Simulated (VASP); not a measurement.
Wanted: the native input for a VASP 6.6.1 run.

- Task: single point
- Functional: revPBE
- Potentials or basis: VASP PAW PBE potentials, release 64 (Cr_pv)
- Cutoff: 520 eV
- k mesh: 16 × 16 × 8
- Occupations: fermi-dirac, width 0.1 eV
- Spin: no spin polarisation
- Dipole correction: no
- Further INCAR settings: ALGO = Normal; EDIFF = 1e-07; NBANDS = 19

The structure of Cr lies in POSCAR:

```
Cr
1.0
    2.3976632992      0.0000000000      0.0000000000
   -1.1988316496      2.0764373269      0.0000000000
    0.0000000000      0.0000000000      4.2824688486
Cr
2
Direct
    0.3333333333      0.6666666667      0.2500000000
    0.6666666667      0.3333333333      0.7500000000
```

This cell differs from its parent crystal: volume scaled by 0.88.

The input as run:

INCAR

```
ALGO = Normal
EDIFF = 1E-7
ENCUT = 520
GGA = RE
ISIF = 2
ISMEAR = -1
LASPH = T
LCHARG = T
LELF = T
LREAL = F
LVHAR = T
LWAVE = F
NBANDS = 19
NELM = 80
PREC = Accurate
SIGMA = 0.1
```

KPOINTS

```
k-points
0
Gamma
  16 16 8
```

Potentials or basis: VASP PAW PBE potentials, release 64 (Cr_pv).

Command:

```console
$ cat potpaw_PBE.64/Cr_pv/POTCAR > POTCAR
$ mpirun -np 1 vasp_std > vasp.out
```

Results of the run:

```yaml
Pressure: 37.0 GPa
Band_gap_on_the_k_mesh: zero (band 12 reaches 13.15 eV, above the bottom of band 13 at 11.65 eV)
```

Caveat: the PAW data sets were made with another functional, which shifts forces and pressure a little; the run has no spin polarisation.

Wall time 32 s on 1 thread of Intel(R) Xeon(R) Platinum 8488C (Sapphire Rapids) (shared host), peak memory 0.17 GiB.
